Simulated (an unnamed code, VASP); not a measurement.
## Sr2Li3Mo in VASP and in the unnamed code

```
Li Sr Mo
1.0
     4.45510    0.00000    0.00000
    -2.22755    3.85823    0.00000
     0.00000    0.00000    7.08691
Li Sr Mo
3 2 1
Direct
  0.66667 0.33333 0.35208
  0.33333 0.66667 0.64792
  0.00000 0.00000 0.50000
  0.66667 0.33333 0.74728
  0.33333 0.66667 0.25272
  0.00000 0.00000 0.00000
```

Change from the starting cell: species swapped into the Li3SmSb2 type (P-3m1, No. 164).

Alike in both runs: task relaxation of cell and atoms; functional PBE; k mesh 6 × 6 × 4; occupations gaussian, width 0.1 eV; no spin polarisation.

```csv
,VASP,unnamed code
version,VASP 6.6.1,unnamed code
potentials or method,"VASP PAW PBE potentials, release 64 (Li_sv, Sr_sv, Mo_sv), cutoff 600 eV","scalar-relativistic, plane waves, PAW"
valence electrons in the cell,43,43
```

VASP gave:

- gap on the k mesh at the Fermi level, each at its own relaxed structure (eV): none
- relaxed volume (Å³/atom): 26.59
- relaxed cell length with the largest relative difference (Å): 5.296

Task: Which values does the unnamed code return?

Result: gap on the k mesh at the Fermi level, each at its own relaxed structure (eV): none; relaxed volume (Å³/atom): 26.89; relaxed cell length with the largest relative difference (Å): 5.323.

A gap of «none» marks a metal or a gap that the smearing closes.

Noted on VASP's run: the cutoff is short for stress, so the pressure is rough; the volume moved by over 15 %.

Time and hardware:

- unnamed code: 18 s of wall time on 1 thread of an Intel Xeon 6975P-C (Granite Rapids), started by `dft run input.yaml --threads 1 --pin off --max-ram 2560MiB --backend cpu --events-out ev --progress --plain --runs-dir out`.

Each run was timed once on a host shared with other jobs, which can slow it. The unnamed code's time covers its whole relaxation, of 7 steps. The unnamed code was a development build. These times show the scale of the cost.
